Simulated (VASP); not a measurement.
Here is a VASP 6.6.1 calculation.

File INCAR:

```
PREC = Accurate ; ENCUT = 520
EDIFF = 1E-7 ; ISMEAR = 0
SIGMA = 0.1 ; LREAL = F
LASPH = T ; NELM = 150
ALGO = Normal ; ISIF = 2
LWAVE = F ; LCHARG = F
ISPIN = 2 ; MAGMOM = 2 -2 0 0
LORBIT = 11 ; LMAXMIX = 4
GGA = PE ; NBANDS = 32
```

File KPOINTS:

```
regular mesh
0
Gamma
  12 12 6
```

The input POSCAR:

```
MoSe
1.0
    3.2843875037      0.0000000000      0.0000000000
   -1.6421937519      2.8443630141      0.0000000000
    0.0000000000      0.0000000000      7.1509743574
Mo Se
2 2
Direct
    0.0000000000      0.0000000000      0.0000000000
    0.0000000000      0.0000000000      0.5000000000
    0.3333333333      0.6666666667      0.2500000000
    0.6666666667      0.3333333333      0.7500000000
```

Potentials or basis: VASP PAW PBE potentials, release 64 (Mo_sv, Se).

The run is started by

```console
$ cat potpaw_PBE.64/Mo_sv/POTCAR potpaw_PBE.64/Se/POTCAR > POTCAR
$ mpirun -np 1 vasp_std > vasp.out
```

Task: What does it give for the band gap on the k mesh?

Result: Zero (filled and empty bands overlap).

Task: Estimate the pressure.

Result: 0.3 GPa.

Task: Estimate the net moment.

Result: 0.00 μB per cell.

The PBE single point behind this (4 atoms in its input) took 2.8 min of wall time on one MPI rank of Intel Xeon (Emerald Rapids). The host was shared with other jobs, which can slow a run.
